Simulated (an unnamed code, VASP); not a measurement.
# Two plane-wave programs on TiO2

```xyz
6
Lattice="2.6712 -2.6713 -0.0211 2.6712 2.6713 -0.0211 -2.6353 0.0000 5.0286" Properties=species:S:1:pos:R:3 pbc="T T T"
Ti    2.0123    2.0036    1.2361
Ti    0.6947   -2.0036    3.7504
O    -0.6440   -0.6679    3.3330
O     3.3510    0.6679    1.6535
O     2.0333   -0.6679    4.1677
O     0.6736    0.6679    0.8187
```

Change from the starting cell: strain +0.0450 x Voigt [0, 0, 1, 0, 0, 0], atoms carried along.

Alike in both runs: task single point; functional r2SCAN; k mesh 6 × 6 × 6; occupations gaussian, width 0.05 eV; no spin polarisation.

|  | VASP | unnamed code |
| --- | --- | --- |
| version | VASP 6.6.1 | unnamed code |
| potentials or method | VASP PAW PBE potentials, release 64 (Ti_sv, O) | scalar-relativistic, plane waves, PAW |
| plane-wave cutoff (eV) | 520 | 500 |
| valence electrons in the cell | 48 | 48 |

The unnamed code gave:

```
gap on the k mesh at the Fermi level (eV)                     : 2.50
least direct gap on the mesh (eV)                             : 2.84
pressure (GPa)                                                : -8.8
traceless stress, the component that is largest in VASP (GPa) : -5.44
rms of the force components (eV/Å)                            : 0.290
```

**Question.** Estimate VASP's values.

**Answer.** gap on the k mesh at the Fermi level (eV): 2.53; least direct gap on the mesh (eV): 2.86; pressure (GPa): -7.7; traceless stress, the component that is largest in VASP (GPa): -5.83; rms of the force components (eV/Å): 0.285.

VASP's potentials were made for PBE, not for r2SCAN. Atom by atom the forces differ by 0.005 eV/Å (rms over components). The functional is the same, so the differences come from potentials, cutoffs and numerics.

Cost of the runs:

- unnamed code: 35 s of wall time on 1 thread of an Intel Xeon at 2.5 GHz (Skylake/Cascade Lake), started by `dft run input.yaml --threads 1 --pin off --max-ram 2560MiB --backend cpu --events-out ev --progress --plain --runs-dir out`.

Each time is that of a single run on a shared host, so it is rough. A time includes anything else that the run computed. The unnamed code was a development build.
